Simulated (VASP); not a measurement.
# SiGe in VASP: further runs

SiGe is run at these levels: PBE; tasks: single point.

Everything below comes from runs of VASP 6.6.1. Logs are shortened: lines on timing, memory, paths and dates and some standing lists are left out, and cuts for length are marked.

## Step 1: The cell of the first run

The cell holds a slab with vacuum, 2 atoms: a = 3.947 Å, b = 3.947 Å, c = 28.000 Å, α = 90.00°, β = 90.00°, γ = 120.00°.

## Step 2: Single point, PBE

File INCAR:

```
  PREC = Accurate
  ENCUT = 410
  EDIFF = 1E-6
  ISMEAR = 0
  SIGMA = 0.1
  LREAL = F
  LASPH = T
  NELM = 120
  ALGO = Normal
  ISIF = 2
  LWAVE = F
  LCHARG = F
  LDIPOL = T
  IDIPOL = 3
  DIPOL = 0.5 0.5 0.500
  GGA = PE
  NBANDS = 16
  GGA_COMPAT = F
  NELMDL = -8
```

File KPOINTS:

```
Automatic mesh
0
Gamma
  12 12 1
```

File POSCAR:

```
SiGe
1.0
    3.9470000000      0.0000000000      0.0000000000
   -1.9735000000      3.4182022688      0.0000000000
    0.0000000000      0.0000000000     28.0000000000
Si Ge
1 1
Direct
    0.3333333333      0.6666666667      0.5101964286
    0.6666666667      0.3333333333      0.4898035714
```

Potentials or basis: VASP PAW PBE potentials, release 64 (Si, Ge_d).

The run is started by

```console
cat potpaw_PBE.64/Si/POTCAR potpaw_PBE.64/Ge_d/POTCAR > POTCAR
mpirun -np 1 vasp_std > vasp.out
```

OUTCAR:

```text
PREC = Accurate
   ENCUT = 410
   EDIFF = 1E-6
   ISMEAR = 0
   LREAL = F
   LASPH = T
   NELM = 120
   ISIF = 2
   GGA = PE
   NELMDL = -8

 ion  position               nearest neighbor table
   1  0.333  0.667  0.510-   2 2.35   2 2.35   2 2.35
   2  0.667  0.333  0.490-   1 2.35   1 2.35   1 2.35

  LATTYP: Found a hexagonal cell.
 ALAT       =     3.9470000000
 C/A-ratio  =     7.0939954396

  Lattice vectors:

 A1 = (   3.9470000000,   0.0000000000,   0.0000000000)
 A2 = (  -1.9735000000,   3.4182022688,   0.0000000000)
 A3 = (   0.0000000000,   0.0000000000,  28.0000000000)

Analysis of symmetry for initial positions (statically):
=====================================================================
 Subroutine PRICEL returns:
 Original cell was already a primitive cell.

 Routine SETGRP: Setting up the symmetry group for a
 hexagonal supercell.

 Subroutine GETGRP returns: Found  6 space group operations
 (whereof  6 operations were pure point group operations)
 out of a pool of 24 trial point group operations.

The static configuration has the point symmetry C_3v.

Analysis of symmetry for dynamics (positions and initial velocities):
=====================================================================
 Subroutine PRICEL returns:
 Original cell was already a primitive cell.

 Routine SETGRP: Setting up the symmetry group for a
 hexagonal supercell.

 Subroutine GETGRP returns: Found  6 space group operations
 (whereof  6 operations were pure point group operations)
 out of a pool of 24 trial point group operations.

The dynamic configuration has the point symmetry C_3v.

 Subroutine INISYM returns: Found  6 space group operations
 (whereof  6 operations are pure point group operations),
 and found     1 'primitive' translations

----------------------------------------------------------------------------------------

                                     Primitive cell

  volume of cell :     377.7660

  direct lattice vectors                    reciprocal lattice vectors
     3.947000000  0.000000000  0.000000000     0.253356980  0.146275721  0.000000000
    -1.973500000  3.418202269  0.000000000     0.000000000  0.292551441  0.000000000
     0.000000000  0.000000000 28.000000000     0.000000000  0.000000000  0.035714286

  length of vectors
     3.947000000  3.947000000 28.000000000     0.292551441  0.292551441  0.035714286

  position of ions in fractional coordinates (direct lattice)
     0.333333333  0.666666667  0.510196429
     0.666666667  0.333333333  0.489803571

[... 78 lines left out ...]
   POTIM  = 0.5000    time-step for ionic-motion
   TEBEG  =    0.0;   TEEND  =   0.0 temperature during run
   PSTRESS=    0.0 pullay stress
   NELECT =      18.0000    total number of electrons
   NUPDOWN=      -1.0000    fix difference up-down
   EMIN   =  10.00;   EMAX   =-10.00  energy-range for DOS
   EFERMI =   0.00;   METHOD = LEGACY
   ISMEAR =     0;   SIGMA  =   0.10  broadening in eV -4-tet -1-fermi 0-gaus
   EFERMI_NEDOS =   21; number of points for ismear=-14 and -15
   IALGO  =     38    algorithm
   IMIX   =      4    mixing-type and parameters
     AMIX     =   0.40;   BMIX     =  1.00
     AMIX_MAG =   1.60;   BMIX_MAG =  1.00
  volume/ion in A,a.u.               =     188.88      1274.65
  Fermi-wavevector in a.u.,A,eV,Ry     =   0.593505  1.121563  4.792634  0.352249
  Thomas-Fermi vector in A             =   1.642730
   LORBIT       =      0    0 simple, 1 ext, 2 COOP (PROOUT), +10 PAW based schemes
   GGA     = PE    functional components
   LHFCALC =     F    Hartree Fock is set to
   AEXX    =    0.0000 exact exchange contribution
   IVDW    =     0    specifies the selected vdW correction
   LEPSILON=     F    determine dielectric tensor
   LRPA    =     F    only Hartree local field effects (RPA)
 non-spin polarized calculation
 Gauss-broadening in eV      SIGMA  =   0.10
  energy-cutoff  :      410.00
  volume of cell :      377.77
 maximum number of plane-waves:      7209
 NGX is ok and might be reduce to    28
   NGX = 13   NGY = 13   NGZ = 93

 dipolmoment           0.000000      0.000000     -0.000003 electrons x Angstroem

 number of electron      17.9999983 magnetization

 dipolmoment           0.000000      0.000000      0.007720 electrons x Angstroem

 Free energy of the ion-electron system (eV)
  ---------------------------------------------------
  ext. energy  EPLUGINS =         0.00000000
  ---------------------------------------------------
  free energy    TOTEN  =        -8.76854839 eV

  energy without entropy =       -8.76698134  energy(sigma->0) =       -8.76776486

 E-fermi :  -3.4175     XC(G=0):  -1.6042

 val. band max:       -3.4184040732   @ k =   0.3333   0.3333   0.0000
 cond. band min:      -3.4165197414   @ k =   0.3333   0.3333   0.0000
 fundamental gap:      0.0018843317
 Fermi energy:        -3.4174619074

 k-point     1 :       0.0000    0.0000    0.0000
  band No.  band energies     occupation
      1     -27.8572      2.00000
      2     -27.8255      2.00000
      3     -27.8255      2.00000
      4     -27.7833      2.00000
      5     -27.7833      2.00000
      6     -14.6736      2.00000
[... 338 lines left out ...]
      3     -27.8267      2.00000
      4     -27.7809      2.00000
      5     -27.7772      2.00000
      6     -11.9350      2.00000
[... 8 lines left out ...]
     15       3.5289      0.00000
     16       3.6459      0.00000

------------------------ aborting loop because EDIFF is reached ----------------------------------------

 vacuum level on the upper side and lower side of the slab       (xc-potential included)         0.043        -0.059

  FORCE on cell =-STRESS in cart. coord.  units (eV):
  Direction    XX          YY          ZZ          XY          YZ          ZX
  --------------------------------------------------------------------------------------
  -------------------------------------------------------------------------------------
  Total       -0.1647756     -0.1647756     -0.0527096      0.0000000      0.0000000     -0.0000000
  in kB       -0.6988446     -0.6988446     -0.2235516      0.0000000      0.0000000     -0.0000000
  external PRESSURE =      -0.5404136 kB  Pullay stress =       0.0000000 kB

 VOLUME and BASIS-vectors are now :
 -----------------------------------------------------------------------------
  energy-cutoff  :      410.00
  volume of cell :      377.77
      direct lattice vectors                 reciprocal lattice vectors
     3.947000000  0.000000000  0.000000000     0.253356980  0.146275721  0.000000000
    -1.973500000  3.418202269  0.000000000     0.000000000  0.292551441  0.000000000
     0.000000000  0.000000000 28.000000000     0.000000000  0.000000000  0.035714286

 POSITION                                       TOTAL-FORCE (eV/Angst)
 -----------------------------------------------------------------------------------
     -0.00000      2.27880     14.28550         0.000000     -0.000000      0.005913
      1.97350      1.13940     13.71450        -0.000000      0.000000     -0.005913
 -----------------------------------------------------------------------------------
    total drift:                                0.000002     -0.000001      0.000363

  FREE ENERGIE OF THE ION-ELECTRON SYSTEM (eV)
  ---------------------------------------------------
  free  energy   TOTEN  =        -8.7685483897 eV

  energy  without entropy=       -8.7669813355  energy(sigma->0) =       -8.76776486

 vacuum level on the upper side and lower side of the slab         1.163         1.059
```

OSZICAR:

```text
N       E                     dE             d eps       ncg     rms          rms(c)
DAV:   1     0.789079760824E+02    0.78908E+02   -0.71889E+03   744   0.755E+02
DAV:   2    -0.133628859732E+01   -0.80244E+02   -0.77416E+02   744   0.176E+02
DAV:   3    -0.862552539253E+01   -0.72892E+01   -0.72648E+01   816   0.661E+01
[... 17 lines left out ...]
DAV:  21    -0.876853018449E+01   -0.32564E-04   -0.19260E-06   648   0.301E-03    0.408E-04
DAV:  22    -0.876853967217E+01   -0.94877E-05   -0.22233E-07   600   0.137E-03    0.231E-04
DAV:  23    -0.876854623837E+01   -0.65662E-05   -0.23249E-07   584   0.113E-03    0.127E-04
DAV:  24    -0.876854783155E+01   -0.15932E-05   -0.17339E-08   656   0.551E-04    0.588E-05
DAV:  25    -0.876854838969E+01   -0.55814E-06   -0.38187E-09   576   0.367E-04
   1 F= -.87685484E+01 E0= -.87677649E+01  d E =-.156705E-02
```

It took 3.6 min on 1 thread of Intel Xeon 8481C, shared host; peak memory 0.41 GiB.

Results:

```yaml
Free_energy: -8.7685 eV
Largest_force: 0.006 eV/Å
Band_gap_on_the_k_mesh: zero (filled and empty bands touch)
```

Forces on the atoms (eV/Å):
```
Si   0.000  0.000  0.006
Ge   0.000  0.000 -0.006
```

## Step 3: Single point, PBE

This run uses another cell than the first one.

File INCAR:

```
SYSTEM = SiGe
PREC = Accurate ; ENCUT = 410
EDIFF = 1E-6 ; ISMEAR = 0
SIGMA = 0.1 ; LREAL = .FALSE.
LASPH = .TRUE. ; NELM = 120
ALGO = Normal ; ISIF = 2
LWAVE = .FALSE. ; LCHARG = .TRUE.
LDIPOL = .TRUE. ; IDIPOL = 3
DIPOL = 0.5 0.5 0.500 ; GGA = PE
LELF = .TRUE. ; LVHAR = .TRUE.
LVACPOTAV = .TRUE. ; NBANDS = 16
GGA_COMPAT = .FALSE. ; NELMDL = -8
```

File KPOINTS:

```
Automatic mesh
0
G
  12 12 1
  0 0 0
```

File POSCAR:

```
SiGe
1.0
    4.0990000000      0.0000000000      0.0000000000
   -2.0495000000      3.5498381301      0.0000000000
    0.0000000000      0.0000000000     28.0000000000
Si Ge
1 1
Direct
    0.3333333333      0.6666666667      0.5025535714
    0.6666666667      0.3333333333      0.4974464286
```

Potentials or basis: VASP PAW PBE potentials, release 64 (Si, Ge_d).

The run is started by

```console
cat potpaw_PBE.64/Si/POTCAR potpaw_PBE.64/Ge_d/POTCAR > POTCAR
mpirun -np 1 vasp_std > vasp.out
```

OUTCAR:

```text
SYSTEM = SiGe
   PREC = Accurate
   ENCUT = 410
   EDIFF = 1E-6
   ISMEAR = 0
   LREAL = .FALSE.
   LASPH = .TRUE.
   NELM = 120
   ISIF = 2
   GGA = PE
   NELMDL = -8

 ion  position               nearest neighbor table
   1  0.333  0.667  0.503-   2 2.37   2 2.37   2 2.37
   2  0.667  0.333  0.497-   1 2.37   1 2.37   1 2.37

  LATTYP: Found a hexagonal cell.
 ALAT       =     4.0990000000
 C/A-ratio  =     6.8309343742

  Lattice vectors:

 A1 = (   4.0990000000,   0.0000000000,   0.0000000000)
 A2 = (  -2.0495000000,   3.5498381301,   0.0000000000)
 A3 = (   0.0000000000,   0.0000000000,  28.0000000000)

Analysis of symmetry for initial positions (statically):
=====================================================================
 Subroutine PRICEL returns:
 Original cell was already a primitive cell.

 Routine SETGRP: Setting up the symmetry group for a
 hexagonal supercell.

 Subroutine GETGRP returns: Found  6 space group operations
 (whereof  6 operations were pure point group operations)
 out of a pool of 24 trial point group operations.

The static configuration has the point symmetry C_3v.

[... 158 lines left out ...]

 E-fermi :  -3.4835     XC(G=0):  -1.5450

 val. band max:       -3.9548619406   @ k =   0.3333   0.2500   0.0000
 cond. band min:      -3.4495056274   @ k =   0.3333   0.3333   0.0000
 fundamental gap:      0.5053563132
 Fermi energy:        -3.4835491042

 k-point     1 :       0.0000    0.0000    0.0000
  band No.  band energies     occupation
      1     -28.4168      2.00000
      2     -28.4003      2.00000
      3     -28.4003      2.00000
      4     -28.3854      2.00000
      5     -28.3854      2.00000
      6     -14.8749      2.00000
[... 338 lines left out ...]
      3     -28.3958      2.00000
      4     -28.3868      2.00000
      5     -28.3863      2.00000
      6     -12.4132      2.00000
[... 8 lines left out ...]
     15       3.5303      0.00000
     16       3.5623      0.00000

------------------------ aborting loop because EDIFF is reached ----------------------------------------

  FORCE on cell =-STRESS in cart. coord.  units (eV):
  Direction    XX          YY          ZZ          XY          YZ          ZX
  --------------------------------------------------------------------------------------
  -------------------------------------------------------------------------------------
  Total       -2.2175466     -2.2175466     -0.0295476      0.0000000      0.0000000      0.0000000
  in kB       -8.7204488     -8.7204488     -0.1161951      0.0000000      0.0000000      0.0000000
  external PRESSURE =      -5.8523643 kB  Pullay stress =       0.0000000 kB

 VOLUME and BASIS-vectors are now :
 -----------------------------------------------------------------------------
  energy-cutoff  :      410.00
  volume of cell :      407.42
      direct lattice vectors                 reciprocal lattice vectors
     4.099000000  0.000000000  0.000000000     0.243961942  0.140851493  0.000000000
    -2.049500000  3.549838130  0.000000000     0.000000000  0.281702986  0.000000000
     0.000000000  0.000000000 28.000000000     0.000000000  0.000000000  0.035714286

 POSITION                                       TOTAL-FORCE (eV/Angst)
 -----------------------------------------------------------------------------------
     -0.00000      2.36656     14.07150         0.000000      0.000000      0.185096
      2.04950      1.18328     13.92850        -0.000000      0.000000     -0.185096
 -----------------------------------------------------------------------------------
    total drift:                               -0.000007      0.000003     -0.000033

  FREE ENERGIE OF THE ION-ELECTRON SYSTEM (eV)
  ---------------------------------------------------
  free  energy   TOTEN  =        -8.5955617537 eV

  energy  without entropy=       -8.5943050423  energy(sigma->0) =       -8.59493340

 vacuum level on the upper side and lower side of the slab         1.111         1.068
```

OSZICAR:

```text
N       E                     dE             d eps       ncg     rms          rms(c)
DAV:   1     0.776204582240E+02    0.77620E+02   -0.72445E+03   760   0.735E+02
DAV:   2    -0.101752717468E+01   -0.78638E+02   -0.75860E+02   768   0.173E+02
DAV:   3    -0.837688985807E+01   -0.73594E+01   -0.73253E+01   808   0.650E+01
[... 16 lines left out ...]
DAV:  20    -0.859554231837E+01   -0.22092E-04   -0.72887E-07   600   0.213E-03    0.410E-04
DAV:  21    -0.859555484081E+01   -0.12522E-04   -0.57736E-07   592   0.167E-03    0.246E-04
DAV:  22    -0.859555844388E+01   -0.36031E-05   -0.86128E-08   576   0.887E-04    0.140E-04
DAV:  23    -0.859556114518E+01   -0.27013E-05   -0.56343E-08   544   0.710E-04    0.672E-05
DAV:  24    -0.859556175372E+01   -0.60854E-06   -0.69807E-09   568   0.393E-04
   1 F= -.85955618E+01 E0= -.85949334E+01  d E =-.125671E-02
```

Wall time 3.1 min (1 thread of Intel Xeon (Emerald Rapids), shared host); peak memory 0.41 GiB.

Results:

| Property | Result |
| --- | --- |
| Free energy | -8.5956 eV |
| Largest force | 0.185 eV/Å |
| Band gap on the k mesh | zero (bands 9 and 10 overlap by 0.66 eV) |

Forces on the atoms (eV/Å):
```
Si   0.000  0.000  0.185
Ge   0.000  0.000 -0.185
```

Levels at points of the mesh, in eV from the Fermi level:
| k point | band 6 | band 7 | band 8 | band 9 | band 10 | band 11 | band 12 | band 13 |
| --- | --- | --- | --- | --- | --- | --- | --- | --- |
| (0.00, 0.00, 0.00) | -11.39 | -2.80 | -1.73 | -1.73 | -0.63 | 2.75 | 2.75 | 3.19 |
| (0.50, 0.00, 0.00) | -9.54 | -7.61 | -3.02 | -0.89 | 0.42 | 0.80 | 5.81 | 6.30 |

## Step 4: Single point, PBE

This run uses another cell than the first one.

File INCAR:

```
PREC     = Accurate       # precision mode
ENCUT    = 410            # plane-wave cutoff, eV
EDIFF    = 1E-6           # SCF threshold, eV
ISMEAR   = 0              # smearing method
SIGMA    = 0.1            # smearing width, eV
LREAL    = F              # projectors in reciprocal space
LASPH    = T              # aspherical terms in the spheres
NELM     = 120            # most SCF steps
ALGO     = Normal         # electronic algorithm
ISIF     = 2              # what is computed and relaxed
LWAVE    = F              # write WAVECAR
LCHARG   = F              # write CHGCAR
LDIPOL   = T            
IDIPOL   = 3            
DIPOL    = 0.5 0.5 0.500
GGA      = PE             # functional
NBANDS   = 16             # bands
GGA_COMPAT= F            
NELMDL   = -8
```

File KPOINTS:

```
regular mesh
0
Gamma
  12 12 1
```

File POSCAR:

```
SiGe
1.0
    3.7440000000      0.0000000000      0.0000000000
   -1.8720000000      3.2423991118      0.0000000000
    0.0000000000      0.0000000000     28.0000000000
Si Ge
1 1
Direct
    0.3333333333      0.6666666667      0.5127500000
    0.6666666667      0.3333333333      0.4872500000
```

The run is started by

```console
cat potpaw_PBE.64/Si/POTCAR potpaw_PBE.64/Ge_d/POTCAR > POTCAR
mpirun -np 1 vasp_std > vasp.out
```

It took 3.7 min on 1 thread of Intel Xeon 8481C, shared host; peak memory 0.41 GiB.

Results (log left out):

```
Free energy            : -8.5920 eV
Largest force          : 0.031 eV/Å
Band gap on the k mesh : 0.03 eV
```

Forces in eV/Å, atoms in the order of the input:
```
Si   0.000  0.000 -0.031
Ge   0.000  0.000  0.031
```

Levels at points of the mesh, in eV from the valence-band top:
```tsv
k point	band 6	band 7	band 8	band 9	band 10	band 11	band 12	band 13
(0.00, 0.00, 0.00)	-11.53	-3.60	-0.12	-0.12	1.99	2.91	4.16	4.16
(0.50, 0.00, 0.00)	-9.11	-7.12	-1.89	-1.15	0.61	2.08	5.45	6.52
```

Caveat: semilocal functionals underestimate gaps, and a narrow one can read as zero.

[end of part 1 of 2]

The gap in the log of VASP goes by the Fermi energy; the results here count the filled bands.